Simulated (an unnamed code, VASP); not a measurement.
One calculation of AlNi3, two programs

INCAR

```
SYSTEM = AlNi3
PREC = Accurate ; ENCUT = 520
EDIFF = 1E-7 ; ISMEAR = -1
SIGMA = 0.05 ; LREAL = .False.
LASPH = .True. ; NELM = 150
ALGO = Normal ; ISIF = 2
LWAVE = .False. ; LCHARG = .False.
ISPIN = 2 ; MAGMOM = 1 -0.5 1 0
LORBIT = 11 ; LMAXMIX = 4
GGA = PS ; NBANDS = 28
```

Contents of KPOINTS:

```
Automatic mesh
0
Gamma
  8 8 8
  0 0 0
```

The input POSCAR:

```
AlNi3
1.0
    3.5230547267      0.0000000000      0.0000000000
    0.0000000000      3.5230547267      0.0000000000
    0.0000000000      0.0000000000      3.5230547267
Ni Al
3 1
Direct
    0.5000000000      0.5000000000      0.0000000000
    0.5000000000      0.0000000000      0.5000000000
    0.0000000000      0.5000000000      0.5000000000
    0.0000000000      0.0000000000      0.0000000000
```

Contents of input.yaml:

```yaml
crystal:
  lattice:
    - [3.5230547267, 0.0, 0.0]
    - [0.0, 3.5230547267, 0.0]
    - [0.0, 0.0, 3.5230547267]
  atoms:
    - { symbol: Ni, position: [0.5, 0.5, 0.0], spin: 1.0 }
    - { symbol: Ni, position: [0.5, 0.0, 0.5], spin: -0.5 }
    - { symbol: Ni, position: [0.0, 0.5, 0.5], spin: 1.0 }
    - { symbol: Al, position: [0.0, 0.0, 0.0] }
hamiltonian:
  xc: pbesol
  pseudopotentials: { kind: paw }
magnetization:
  spin_polarized: true
kpoints:
  mp_grid: { grid: [8, 8, 8] }
scf:
  occupations: { method: fermi_dirac, width: 0.05 }
output:
  forces: true
  stress: true
  eigenvalues: true
```

Alike in both runs: task single point; functional PBEsol; k mesh 8 × 8 × 8; occupations fermi-dirac, width 0.05 eV; collinear spin.

```csv
,VASP,unnamed code
version,VASP 6.6.1,unnamed code
potentials or method,"VASP PAW PBE potentials, release 64 (Ni, Al)",unnamed-code PAW
plane-wave cutoff (eV),520,420
valence electrons in the cell,33,57
```

```csv
,VASP,unnamed code,unnamed code less VASP
gap on the k mesh at the Fermi level (eV),none,none,-
pressure (GPa),-0.5,-0.7,-0.11
net moment per atom (μB),0.16,0.16,+0.009
size of the moment on the site where the two differ most (μB),0.22,0.24,+0.022
```

VASP's potentials were made for PBE, not for PBEsol. Site moments also hang on the region over which each program counts them. A gap of «none» marks a metal or a gap that the smearing closes. With one functional, cell and mesh, what is left measures potentials, basis and numerics. VASP's potentials hold 33 valence electrons a cell and the unnamed code's 57, so a difference there can come from the potentials and not from the codes.

Cost of the runs:

- unnamed code: 8.7 s of wall time on 2 threads of an Arm Neoverse V2, started by `dft run input.yaml --threads 2 --pin off --max-ram 5632MiB --backend cpu --events-out ev --progress --plain --runs-dir out`.

Each time is that of a single run on a shared host, so it is rough. A run may also have computed things that aren't shown. The unnamed code was a development build. These times show the scale of the cost.
